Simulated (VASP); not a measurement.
Ga2AsP:

```
P Ga As
1.0
     3.93209    0.00000    0.00000
     0.00000    3.93209    0.00000
     0.00000    0.00000   11.10391
P Ga As
2 4 2
Direct
  0.50000 0.00000 0.12071
  0.00000 0.50000 0.87929
  0.50000 0.50000 0.00000
  0.00000 0.00000 0.75873
  0.50000 0.50000 0.50000
  0.00000 0.00000 0.24127
  0.50000 0.00000 0.62926
  0.00000 0.50000 0.37074
```

Base run:

* Program: VASP 6.6.1
* Functional: PBE
* Potentials or basis: VASP PAW PBE potentials, release 64 (P, Ga_d, As)
* Cutoff: 520 eV
* k mesh: 6 × 6 × 2
* Occupations: gaussian, width 0.01 eV
* Spin: no spin polarisation

Its results: band gap on the k mesh 1.08 eV; pressure 2.7 GPa; largest force 0.075 eV/Å.

**Question.** The run is repeated on the same cell with these changes: functional from PBE to r2SCAN; further incar settings from ALGO = Normal; EDIFF = 1e-07; NBANDS = 46 to ALGO = Normal; EDIFF = 1e-06; NBANDS = 46. What comes out?

**Answer.** Band gap on the k mesh 1.57 eV; pressure 0.0 GPa; largest force 0.009 eV/Å.

Caveats: the PAW data sets were made with another functional, which shifts forces and pressure a little (at least some runs).

A k mesh can miss the band edges.

Wall-clock times with 8 atoms in the input: PBE single point, 1.8 min; r2SCAN single point, 5.4 min. They ran on one MPI rank of Intel Xeon 6975P-C (Granite Rapids). Launch command: `mpirun -np 1 vasp_std > vasp.out`. The times give a sense of scale, and aren't a controlled comparison. The hosts were shared with other jobs, which can slow a run.
